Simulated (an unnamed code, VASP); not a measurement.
# One calculation of Co, two programs

Contents of INCAR:

```
PREC = Accurate
ENCUT = 520
EDIFF = 1E-6
ISMEAR = -1
SIGMA = 0.1
LREAL = False
LASPH = True
NELM = 60
ALGO = Normal
ISIF = 2
LWAVE = False
LCHARG = False
NBANDS = 10
```

The input KPOINTS:

```
Automatic mesh
0
Gamma
  16 16 16
```

POSCAR

```
Co
1.0
    2.2825835769      0.0000000000      0.0000000000
    0.0000000000      2.2825835769      0.0000000000
    0.0000000000      0.0000000000      2.2825835769
Co
1
Direct
    0.0000000000      0.0000000000      0.0000000000
```

Input for the unnamed code:

```yaml
crystal:
  lattice:
    - [2.2825835769, 0.0, 0.0]
    - [0.0, 2.2825835769, 0.0]
    - [0.0, 0.0, 2.2825835769]
  atoms:
    - { symbol: Co, position: [0.0, 0.0, 0.0] }
hamiltonian:
  xc: lda
  pseudopotentials:
    kind: paw
    paw:
      Co: "pseudopotentials/Co.paw"
basis:
  ecutwfc: 420
  fft_grid_basis: typed
kpoints:
  mp_grid: { grid: [16, 16, 16], shift: [0, 0, 0] }
magnetization:
  spin_polarized: false
scf:
  occupations: { method: fermi_dirac, width: 0.1 }
  lower_state_search: "off"
output:
  stress: true
```

Alike in both runs: task single point; functional LDA; k mesh 16 × 16 × 16; occupations fermi-dirac, width 0.1 eV; no spin polarisation.

|  | VASP | unnamed code |
| --- | --- | --- |
| version | VASP 6.6.1 | unnamed code |
| potentials or method | VASP PAW LDA potentials, release 64 (Co), cutoff 520 eV | plane waves (420 eV) with PAW, scalar-relativistic |
| valence electrons in the cell | 9 | 17 |

VASP gave:

| Property | Result |
| --- | --- |
| pressure (GPa) | -15.2 |

Task: Estimate the unnamed code's values.

Result: Pressure (GPa): -14.6.

LDA's correlation is that of Perdew and Zunger in VASP and of Perdew and Wang (1992) in the unnamed code. VASP's potentials hold 9 valence electrons a cell and the unnamed code's 17, so a difference there can come from the potentials and not from the codes.

Time and hardware:

- unnamed code: 0.92 s of wall time on 2 threads of an Arm Neoverse V1.

Each run was timed once on a host shared with other jobs, which can slow it. A run may also have computed things that aren't shown. The unnamed code was a development build. These times show the scale of the cost.
